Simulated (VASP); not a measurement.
# SbSCl in VASP: further runs

The runs below take SbSCl through single point, with HSE06.

Program: VASP 6.6.1. These are calculated values, not measurements. Logs are shortened: lines on timing, memory, paths and dates and some standing lists are left out, and cuts for length are marked.

## Step 1: The cell of the first run

The cell holds a slab with vacuum, 3 atoms: a = 3.727 Å, b = 3.727 Å, c = 30.039 Å, α = 90.00°, β = 90.00°, γ = 120.00°.

## Step 2: Single point, HSE06 (strain -2.0%)

POSCAR reads:

```
SbSCl
1.0
    3.7274223502      0.0000000000      0.0000000000
   -1.8637111751      3.2280424459      0.0000000000
    0.0000000000      0.0000000000     30.0391443184
Sb S Cl
1 1 1
Direct
    0.3333333333      0.6666666667      0.3037829513
    0.6666666667      0.3333333333      0.3554571428
    0.6666666667      0.3333333333      0.2395871066
```

INCAR.step1 reads:

```
PREC = Accurate
ENCUT = 400
EDIFF = 1E-5
ISMEAR = 0
SIGMA = 0.01
LREAL = F
LASPH = T
NELM = 120
ALGO = Normal
ISIF = 2
LWAVE = T
LDIPOL = T
IDIPOL = 3
DIPOL = 0.5 0.5 0.300
NBANDS = 16
GGA = PE
GGA_COMPAT = F
NELMDL = -8
```

INCAR.step2 reads:

```
PREC = Accurate
ENCUT = 400
EDIFF = 1E-6
ISMEAR = 0
SIGMA = 0.01
LREAL = F
LASPH = T
NELM = 120
ALGO = Normal
ISIF = 2
LWAVE = F
LCHARG = T
LDIPOL = T
IDIPOL = 3
DIPOL = 0.5 0.5 0.300
GGA = PE
LHFCALC = T
HFSCREEN = 0.2079
PRECFOCK = Normal
LELF = T
LVHAR = T
LVACPOTAV = T
NBANDS = 16
ISTART = 1
GGA_COMPAT = F
```

KPOINTS reads:

```
regular mesh
0
Gamma
  6 6 1
```

Potentials or basis: VASP PAW PBE potentials, release 64 (Sb, S, Cl).

Run with:

```
$ cat potpaw_PBE.64/Sb/POTCAR potpaw_PBE.64/S/POTCAR potpaw_PBE.64/Cl/POTCAR > POTCAR
$ cp INCAR.step1 INCAR
$ mpirun -np 1 vasp_std > vasp.out
$ cp INCAR.step2 INCAR
$ mpirun -np 1 vasp_std > vasp.out
```

OUTCAR:

```text
PREC = Accurate
   ENCUT = 400
   EDIFF = 1E-6
   ISMEAR = 0
   LREAL = F
   LASPH = T
   NELM = 120
   ISIF = 2
   GGA = PE
   LHFCALC = T
   HFSCREEN = 0.2079
   PRECFOCK = Normal
   ISTART = 1

 ion  position               nearest neighbor table
   1  0.333  0.667  0.304-   2 2.65   2 2.65   2 2.65   3 2.89   3 2.89   3 2.89
   2  0.667  0.333  0.355-   1 2.65   1 2.65   1 2.65
   3  0.667  0.333  0.240-   1 2.89   1 2.89   1 2.89

  LATTYP: Found a hexagonal cell.
 ALAT       =     3.7274223502
 C/A-ratio  =     8.0589591133

  Lattice vectors:

 A1 = (   3.7274223502,   0.0000000000,   0.0000000000)
 A2 = (  -1.8637111751,   3.2280424459,   0.0000000000)
 A3 = (   0.0000000000,   0.0000000000,  30.0391443184)

Analysis of symmetry for initial positions (statically):
=====================================================================
 Subroutine PRICEL returns:
 Original cell was already a primitive cell.

 Routine SETGRP: Setting up the symmetry group for a
 hexagonal supercell.

 Subroutine GETGRP returns: Found  6 space group operations
 (whereof  6 operations were pure point group operations)
 out of a pool of 24 trial point group operations.

The static configuration has the point symmetry C_3v.

Analysis of symmetry for dynamics (positions and initial velocities):
=====================================================================
 Subroutine PRICEL returns:
 Original cell was already a primitive cell.

 Routine SETGRP: Setting up the symmetry group for a
 hexagonal supercell.

 Subroutine GETGRP returns: Found  6 space group operations
 (whereof  6 operations were pure point group operations)
 out of a pool of 24 trial point group operations.

The dynamic configuration has the point symmetry C_3v.

 Subroutine INISYM returns: Found  6 space group operations
 (whereof  6 operations are pure point group operations),
 and found     1 'primitive' translations

----------------------------------------------------------------------------------------

                                     Primitive cell

  volume of cell :     361.4393

  direct lattice vectors                    reciprocal lattice vectors
     3.727422350  0.000000000  0.000000000     0.268281913  0.154892635  0.000000000
    -1.863711175  3.228042446  0.000000000     0.000000000  0.309785270  0.000000000
     0.000000000  0.000000000 30.039144318     0.000000000  0.000000000  0.033289896

  length of vectors
     3.727422350  3.727422350 30.039144318     0.309785270  0.309785270  0.033289896

  position of ions in fractional coordinates (direct lattice)
     0.333333333  0.666666667  0.303782951
     0.666666667  0.333333333  0.355457143
     0.666666667  0.333333333  0.239587107

  ion indices of the primitive-cell ions
   primitive index   ion index
                 1           1
                 2           2
                 3           3

----------------------------------------------------------------------------------------

 KPOINTS: regular mesh

Automatic generation of k-mesh.
 Grid dimensions read from file:
 generate k-points for:    6    6    1

 Generating k-lattice:

  Cartesian coordinates                     Fractional coordinates (reciprocal lattice)
     0.044713652  0.025815439  0.000000000     0.166666667 -0.000000000  0.000000000
     0.000000000  0.051630878  0.000000000     0.000000000  0.166666667  0.000000000
     0.000000000  0.000000000  0.033289896     0.000000000  0.000000000  1.000000000

  Length of vectors
     0.051630878  0.051630878  0.033289896

  Shift w.r.t. Gamma in fractional coordinates (k-lattice)
     0.000000000  0.000000000  0.000000000

 Subroutine IBZKPT returns following result:
 ===========================================

 Found      7 irreducible k-points:

 Following reciprocal coordinates:
            Coordinates               Weight
  0.000000  0.000000  0.000000      1.000000
  0.166667  0.000000  0.000000      6.000000
  0.333333  0.000000  0.000000      6.000000
  0.500000  0.000000  0.000000      3.000000
  0.166667  0.166667  0.000000      6.000000
  0.333333  0.166667  0.000000     12.000000
  0.333333  0.333333  0.000000      2.000000
   k-points           NKPTS =      7   k-points in BZ     NKDIM =     36   number of bands    NBANDS=     16
   number of dos      NEDOS =    301   number of ions     NIONS =      3
   total plane-waves  NPLWV = 112896
   dimension x,y,z NGX =    24 NGY =   24 NGZ =  196
   dimension x,y,z NGXF=    48 NGYF=   48 NGZF=  392
   ions per type =               1   1   1
   NGX,Y,Z   is equivalent  to a cutoff of  10.70, 10.70, 10.85 a.u.
   NGXF,Y,Z  is equivalent  to a cutoff of  21.41, 21.41, 21.69 a.u.
 SYSTEM =  unknown system
   PREC   = accura    normal or accurate (medium, high low for compatibility)
   ISTART =      1    job   : 0-new  1-cont  2-samecut
   ICHARG =      0    charge: 1-file 2-atom 10-const
   ISPIN  =      1    spin polarized calculation?
   LNONCOLLINEAR =      F non collinear calculations
   LSORBIT =      F    spin-orbit coupling
   LASPH  =      T    aspherical Exc in radial PAW
   ENCUT  =  400.0 eV  29.40 Ry    5.42 a.u.   6.08  6.08 48.99*2*pi/ulx,y,z
   NELM   =    120;   NELMIN=  2; NELMDL=  0     # of ELM steps
   EDIFF  = 0.1E-05   stopping-criterion for ELM
   LREAL  =      F    real-space projection
   EDIFFG = 0.1E-04   stopping-criterion for IOM
   NSW    =      0    number of steps for IOM
   IBRION =     -1    ionic relax: 0-MD 1-quasi-New 2-CG
   NFREE  =      0    steps in history (QN), initial steepest desc. (CG)
   ISIF   =      2    stress and relaxation
   ISYM   =      3    0-nonsym 1-usesym 2-fastsym
   POTIM  = 0.5000    time-step for ionic-motion
   TEBEG  =    0.0;   TEEND  =   0.0 temperature during run
   PSTRESS=    0.0 pullay stress
   NELECT =      18.0000    total number of electrons
   NUPDOWN=      -1.0000    fix difference up-down
   EMIN   =  10.00;   EMAX   =-10.00  energy-range for DOS
   EFERMI =   0.00;   METHOD = LEGACY
   ISMEAR =     0;   SIGMA  =   0.01  broadening in eV -4-tet -1-fermi 0-gaus
   EFERMI_NEDOS =   21; number of points for ismear=-14 and -15
   IALGO  =     38    algorithm
   IMIX   =      1    mixing-type and parameters
     AMIX     =   0.40;   BMIX     =  1.00
     AMIX_MAG =   1.60;   BMIX_MAG =  1.00
  volume/ion in A,a.u.               =     120.48       813.04
  Fermi-wavevector in a.u.,A,eV,Ry     =   0.602311  1.138202  4.935896  0.362778
  Thomas-Fermi vector in A             =   1.654871
   LORBIT       =      0    0 simple, 1 ext, 2 COOP (PROOUT), +10 PAW based schemes
   GGA     = PE    functional components
   LHFCALC =     T    Hartree Fock is set to
   PRECFOCK=normal    Normal, Fast or Accurate (Low or Medium for compatibility)
   ENCUT4O =  -1.0   cutoff for four orbital integrals eV
   NKREDX  =     1    reduce k-point grid by
   NKREDY  =     1    reduce k-point grid by
   NKREDZ  =     1    reduce k-point grid by
   AEXX    =    0.2500 exact exchange contribution
   HFSCREEN=    0.2079 screening length (either q_TF or 0.3 A-1)
   HFSCREENC=   0.2079 screening length for correlation (either q_TF or 0.3 A-1)
   ENCUTFOCK=  -1.0 apply spherical cutoff to Coloumb kernel
   IVDW    =     0    specifies the selected vdW correction
   LEPSILON=     F    determine dielectric tensor
   LRPA    =     F    only Hartree local field effects (RPA)
 non-spin polarized calculation
 Gauss-broadening in eV      SIGMA  =   0.01
  energy-cutoff  :      400.00
  volume of cell :      361.44
 maximum number of plane-waves:      6624
  NGX = 20; NGY = 20; NGZ =160

 number of electron      17.9999995 magnetization

 dipolmoment           0.000000      0.000000     -0.065312 electrons x Angstroem

 Free energy of the ion-electron system (eV)
  ---------------------------------------------------
  ext. energy  EPLUGINS =         0.00000000
  ---------------------------------------------------
  free energy    TOTEN  =       -13.76044770 eV

  energy without entropy =      -13.76044770  energy(sigma->0) =      -13.76044770

 E-fermi :  -4.8839     XC(G=0):  -1.9393

 val. band max:       -4.9756996161   @ k =   0.1667   0.0000   0.0000
 cond. band min:      -2.8314103133   @ k =   0.5000   0.0000   0.0000
 fundamental gap:      2.1442893029
 Fermi energy:        -4.8839127145

 k-point     1 :       0.0000    0.0000    0.0000
  band No.  band energies     occupation
      1     -21.1014      2.00000
      2     -19.7240      2.00000
      3     -13.5125      2.00000
      4      -7.6950      2.00000
      5      -6.8572      2.00000
      6      -6.8572      2.00000
[... 8 lines left out ...]
     15       2.4996      0.00000
     16       2.6431      0.00000

 k-point     2 :       0.1667    0.0000    0.0000
  band No.  band energies     occupation
      1     -20.9204      2.00000
      2     -19.4943      2.00000
      3     -13.5623      2.00000
      4      -8.4177      2.00000
      5      -7.6696      2.00000
      6      -7.2360      2.00000
[... 8 lines left out ...]
     15       2.7984      0.00000
     16       2.9817      0.00000

 k-point     3 :       0.3333    0.0000    0.0000
  band No.  band energies     occupation
      1     -20.5449      2.00000
      2     -18.8696      2.00000
      3     -14.0492      2.00000
      4      -9.7232      2.00000
      5      -8.7666      2.00000
      6      -7.8827      2.00000
[... 8 lines left out ...]
     15       3.4893      0.00000
     16       3.9530      0.00000

 k-point     4 :       0.5000    0.0000    0.0000
  band No.  band energies     occupation
      1     -20.3522      2.00000
      2     -18.3920      2.00000
      3     -14.6272      2.00000
      4      -9.8849      2.00000
      5      -9.4070      2.00000
      6      -8.1600      2.00000
[... 8 lines left out ...]
     15       4.7293      0.00000
     16       4.9090      0.00000

 k-point     5 :       0.1667    0.1667    0.0000
  band No.  band energies     occupation
      1     -20.6413      2.00000
      2     -19.0582      2.00000
      3     -13.8253      2.00000
      4      -9.2994      2.00000
      5      -8.3558      2.00000
      6      -8.3097      2.00000
[... 8 lines left out ...]
     15       3.2011      0.00000
     16       3.6687      0.00000

 k-point     6 :       0.3333    0.1667    0.0000
  band No.  band energies     occupation
      1     -20.3570      2.00000
      2     -18.4182      2.00000
      3     -14.4567      2.00000
      4      -9.8048      2.00000
      5      -9.2483      2.00000
      6      -8.9010      2.00000
[... 8 lines left out ...]
     15       4.4117      0.00000
     16       4.7656      0.00000

 k-point     7 :       0.3333    0.3333    0.0000
  band No.  band energies     occupation
      1     -20.2658      2.00000
      2     -18.1423      2.00000
      3     -14.6294      2.00000
      4     -10.2133      2.00000
      5      -9.2017      2.00000
      6      -9.1945      2.00000
[... 8 lines left out ...]
     15       5.0943      0.00000
     16       5.7672      0.00000

------------------------ aborting loop because EDIFF is reached ----------------------------------------

  FORCE on cell =-STRESS in cart. coord.  units (eV):
  Direction    XX          YY          ZZ          XY          YZ          ZX
  --------------------------------------------------------------------------------------
  -------------------------------------------------------------------------------------
  Total        0.3687547      0.3687547     -0.8812434     -0.0000000      0.0000000      0.0000000
  in kB        1.6346046      1.6346046     -3.9063490     -0.0000000      0.0000000      0.0000000
  external PRESSURE =      -0.2123799 kB  Pullay stress =       0.0000000 kB

 VOLUME and BASIS-vectors are now :
 -----------------------------------------------------------------------------
  energy-cutoff  :      400.00
  volume of cell :      361.44
      direct lattice vectors                 reciprocal lattice vectors
     3.727422350  0.000000000  0.000000000     0.268281913  0.154892635  0.000000000
    -1.863711175  3.228042446  0.000000000     0.000000000  0.309785270  0.000000000
     0.000000000  0.000000000 30.039144318     0.000000000  0.000000000  0.033289896

 POSITION                                       TOTAL-FORCE (eV/Angst)
 -----------------------------------------------------------------------------------
     -0.00000      2.15203      9.12538         0.000000      0.000000      0.052655
      1.86371      1.07601     10.67763        -0.000000      0.000000     -0.272320
      1.86371      1.07601      7.19699        -0.000000      0.000000      0.219665
 -----------------------------------------------------------------------------------
    total drift:                               -0.000000      0.000000     -0.001331

  FREE ENERGIE OF THE ION-ELECTRON SYSTEM (eV)
  ---------------------------------------------------
  free  energy   TOTEN  =       -13.7604477027 eV

  energy  without entropy=      -13.7604477027  energy(sigma->0) =      -13.76044770

 vacuum level on the upper side and lower side of the slab         1.698         2.710
```

It took 48 min on 1 thread of Intel Xeon 8259CL, shared host; peak memory 0.48 GiB.

What came out:

```yaml
Free_energy: -13.7604 eV
Largest_force: 0.272 eV/Å
Band_gap_on_the_k_mesh: 2.14 eV (least direct gap 2.76 eV)
```

Forces in eV/Å, atoms in the order of the input:
```
Sb   0.000  0.000  0.053
S    0.000  0.000 -0.272
Cl   0.000  0.000  0.220
```

Levels at points of the mesh, in eV from the valence-band top:
```csv
k point,band 6,band 7,band 8,band 9,band 10,band 11,band 12,band 13
"(0.00, 0.00, 0.00)",-1.88,-1.18,-1.18,-0.49,3.18,3.74,3.74,6.17
"(0.50, 0.00, 0.00)",-3.18,-1.77,-1.69,-1.03,2.14,4.17,4.39,7.87
```

Caveat: the cell differs from its parent crystal (strain -2.0%); the PAW data sets were made with another functional, which shifts forces and pressure a little; spin-orbit coupling is left out, which moves the levels of the heavy elements.

(Continued in part 2 of 2.)
